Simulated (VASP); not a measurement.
Cr: relaxation of cell and atoms with LDA

Cr:

```xyz
3
Lattice="4.0771 0.0000 0.0000 -2.0385 3.5308 0.0000 0.0000 0.0000 2.4992" Properties=species:S:1:pos:R:3 pbc="T T T"
Cr    0.0000    0.0000    0.0000
Cr    0.0000    2.3539    1.2496
Cr    2.0385    1.1769    1.2496
```

```
Program                : VASP 6.6.1
Task                   : relaxation of cell and atoms
Functional             : LDA
Potentials or basis    : VASP PAW LDA potentials, release 64 (Cr_pv)
Cutoff                 : 600 eV
k mesh                 : 9 × 9 × 13
Occupations            : fermi-dirac, width 0.1 eV
Spin                   : no spin polarisation
Dipole correction      : no
Further INCAR settings : ALGO = Normal; EDIFF = 1e-07; IBRION = 2; EDIFFG = -0.01; NSW = 80; ISIF = 3
```

```
Relaxed volume                         : 11.10 Å³/atom
Relaxed cell                           : a = 4.151 Å, b = 4.151 Å, c = 2.231 Å, α = 90.00°, β = 90.00°, γ = 120.00°
Space group after relaxing (to 0.05 Å) : P6/mmm (No. 191)
Energy gained by relaxing              : 166.6 meV/atom
Ionic steps                            : 9
Pressure after relaxing                : 0.1 GPa
Band gap on the k mesh                 : zero (band 18 reaches 11.77 eV, above the bottom of band 19 at 10.89 eV)
```

Step by step:
```tsv
step	energy change (eV)	largest force (eV/Å)	pressure (GPa)	volume (Å³)
1	0.0000	0.0000	-16.92	35.98
2	-0.0640	0.0000	40.12	29.69
3	-0.3282	0.0000	8.29	32.37
4	-0.4342	0.0000	9.59	32.36
5	-0.4775	0.0000	8.12	32.39
6	-0.4565	0.0000	-10.04	34.63
7	-0.4998	0.0000	-0.07	33.31
8	-0.4998	0.0000	0.07	33.29
9	-0.4999	0.0000	0.07	33.29
```

Final structure:
```
CELL_PARAMETERS angstrom
4.15110 0.00000 0.00000
-2.07555 3.59496 0.00000
0.00000 0.00000 2.23100
ATOMIC_POSITIONS crystal
Cr 0.00000 0.00000 0.00000
Cr 0.33333 0.66667 0.50000
Cr 0.66667 0.33333 0.50000
```

Levels at points of the mesh, in eV from the Fermi level:
| k point | band 16 | band 17 | band 18 | band 19 | band 20 | band 21 |
| --- | --- | --- | --- | --- | --- | --- |
| (0.00, 0.00, 0.00) | -2.20 | -2.02 | -0.41 | -0.41 | 1.42 | 1.42 |

Run time: 11 min on 1 thread of AMD EPYC 7R43 64-Core Processor (Zen 3), with other jobs on the host, peak memory 0.17 GiB.

Caveat: the run has no spin polarisation. Spin polarisation is off, so any magnetic state and its effect on volume and gap are missing.
